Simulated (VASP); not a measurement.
Wanted: the native input for a VASP 6.6.1 run.

```
Task                   : single point
Functional             : PBEsol
Potentials or basis    : VASP PAW PBE potentials, release 64 (Na_pv, F)
Cutoff                 : 600 eV
k mesh                 : 10 × 10 × 10
Occupations            : gaussian, width 0.02 eV
Spin                   : no spin polarisation
Dipole correction      : no
Further INCAR settings : ALGO = Normal; EDIFF = 1e-06; NBANDS = 14
```

The structure of NaF lies in POSCAR:

```
NaF
1.0
    2.3785193017      0.0000000000      0.0000000000
    0.0000000000      2.3785193017      0.0000000000
    0.0000000000      0.0000000000      2.3785193017
Na F
1 1
Direct
    0.0000000000      0.0000000000      0.0000000000
    0.5000000000      0.5000000000      0.5000000000
```

One way to write it, as run:

INCAR

```
SYSTEM = NaF
PREC = Accurate
ENCUT = 600
EDIFF = 1E-6
ISMEAR = 0
SIGMA = 0.02
LREAL = .FALSE.
LASPH = .TRUE.
NELM = 120
ALGO = Normal
ISIF = 2
LWAVE = .FALSE.
LCHARG = .TRUE.
GGA = PS
LELF = .TRUE.
LVHAR = .TRUE.
NBANDS = 14
GGA_COMPAT = .FALSE.
```

KPOINTS

```
regular mesh
0
G
  10 10 10
  0 0 0
```

Potentials or basis: VASP PAW PBE potentials, release 64 (Na_pv, F).

Command:

```bash
$ cat potpaw_PBE.64/Na_pv/POTCAR potpaw_PBE.64/F/POTCAR > POTCAR
$ mpirun -np 1 vasp_std > vasp.out
```

It gave:

```yaml
Pressure: 90.4 GPa
Band_gap_on_the_k_mesh: 10.53 eV (least direct gap 11.08 eV)
```

Caveat: the cell stands under pressure; the PAW data sets were made with another functional, which shifts forces and pressure a little.

Wall time 7.5 s on 1 thread of AMD EPYC 7R13 Processor (Zen 3) (shared host), peak memory 0.09 GiB.
